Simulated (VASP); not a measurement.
The system is SnO2.

```
Sn O
1.0
     4.77000    0.00000    0.00000
     0.00000    4.77000    0.00000
     0.00000    0.00000    3.21000
Sn O
2 4
Direct
  0.00000 0.00000 0.00000
  0.50000 0.50000 0.50000
  0.30700 0.30700 0.00000
  0.69300 0.69300 0.00000
  0.19300 0.80700 0.50000
  0.80700 0.19300 0.50000
```

```yaml
Program: VASP 6.6.1
Task: relaxation of cell and atoms
Functional: PBE
Dispersion: D3(BJ)
Potentials_or_basis: VASP PAW PBE potentials, release 64 (Sn_d, O)
Cutoff: 600 eV
k_mesh: 6 × 6 × 8
Occupations: gaussian, width 0.02 eV
Spin: no spin polarisation
```

At the start: pressure 3.9 GPa; volume 12.17 Å³/atom.

Q: Where does the relaxation end?

A: Over 8 steps the energy falls by 3.1 meV/atom and the volume is 12.40 Å³/atom (+1.9 %); space group P4_2/mnm (No. 136, to 0.1 Å) before and after.

The path:
| step | energy change (eV) | largest force (eV/Å) | pressure (GPa) | volume (Å³) |
| --- | --- | --- | --- | --- |
| 1 | 0.0000 | 0.1952 | 3.89 | 73.04 |
| 2 | 0.0103 | 0.1592 | -4.50 | 76.21 |
| 3 | -0.0186 | 0.0255 | -0.05 | 74.42 |
| 4 | -0.0186 | 0.0288 | 0.03 | 74.39 |
| 5 | -0.0187 | 0.0070 | 0.06 | 74.37 |
| 6 | -0.0187 | 0.0017 | 0.08 | 74.36 |
| 7 | -0.0187 | 0.0036 | -0.08 | 74.42 |
| 8 | -0.0187 | 0.0006 | 0.01 | 74.39 |

Final structure:
```
CELL_PARAMETERS angstrom
4.79590 0.00000 0.00000
0.00000 4.79590 0.00000
0.00000 0.00000 3.23420
ATOMIC_POSITIONS crystal
Sn 0.00000 0.00000 0.00000
Sn 0.50000 0.50000 0.50000
O 0.30618 0.30618 0.00000
O 0.69382 0.69382 0.00000
O 0.19382 0.80618 0.50000
O 0.80618 0.19382 0.50000
```

The PBE+D3(BJ) cell relaxation behind this (6 atoms in its input) took 12 min of wall time on one MPI rank of virtual AMD Turin. Launch command: `mpirun -np 1 vasp_std > vasp.out`. The host was shared with other jobs, which can slow a run.
